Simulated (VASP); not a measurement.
A run of VASP 6.6.1 is set up as follows.

The input POSCAR:

```
WSe2
1.0
    3.3151156361      0.0000000000      0.0000000000
   -1.6575578180      2.8709743573      0.0000000000
    0.0000000000      0.0000000000     13.7289161760
W Se
2 4
Direct
    0.6666666667      0.3333333333      0.7500000000
    0.3333333333      0.6666666667      0.2500000000
    0.3333333333      0.6666666667      0.8710528356
    0.6666666667      0.3333333333      0.3710528356
    0.3333333333      0.6666666667      0.6289471644
    0.6666666667      0.3333333333      0.1289471644
```

Contents of INCAR.step1:

```
SYSTEM = WSe2
ALGO = Normal
EDIFF = 1E-4
ENCUT = 520
GGA = PE
ISMEAR = 0
LASPH = .TRUE.
LCHARG = .FALSE.
LREAL = .FALSE.
LWAVE = .TRUE.
NBANDS = 35
NELM = 80
PREC = Accurate
SIGMA = 0.02
```

The input INCAR.step2:

```
SYSTEM = WSe2
ALGO = Normal
EDIFF = 1E-6
ENCUT = 520
ISIF = 2
ISMEAR = 0
ISTART = 1
LASPH = .TRUE.
LCHARG = .FALSE.
LMIXTAU = .TRUE.
LREAL = .FALSE.
LWAVE = .FALSE.
METAGGA = R2SCAN
NBANDS = 35
NELM = 80
PREC = Accurate
SIGMA = 0.02
```

Contents of KPOINTS:

```
k-points
0
G
  12 12 2
  0 0 0
```

Potentials or basis: VASP PAW PBE potentials, release 64 (W_sv, Se).

Command:

```console
$ cat potpaw_PBE.64/W_sv/POTCAR potpaw_PBE.64/Se/POTCAR > POTCAR
$ cp INCAR.step1 INCAR
$ mpirun -np 1 vasp_std > vasp.out
$ cp INCAR.step2 INCAR
$ mpirun -np 1 vasp_std > vasp.out
```

**Question.** Predict the largest force.

**Answer.** 0.039 eV/Å.

**Question.** What does it give for the pressure?

**Answer.** 0.3 GPa.

**Question.** Predict the band gap on the k mesh.

**Answer.** 1.35 eV (least direct gap 1.58 eV).

Forces on the atoms (eV/Å):
```
W    0.000  0.000  0.000
W    0.000  0.000  0.000
Se   0.000  0.000  0.039
Se   0.000  0.000  0.039
Se   0.000  0.000 -0.039
Se   0.000  0.000 -0.039
```

Caveat: the PAW data sets were made with another functional, which shifts forces and pressure a little; spin-orbit coupling is left out, which moves the levels of the heavy elements. A k mesh can miss the band edges.

Cost: the r2SCAN single point behind this (6 atoms in its input) took 21 min on one MPI rank of Intel Xeon 8259CL. The host was shared, so the time is rough.
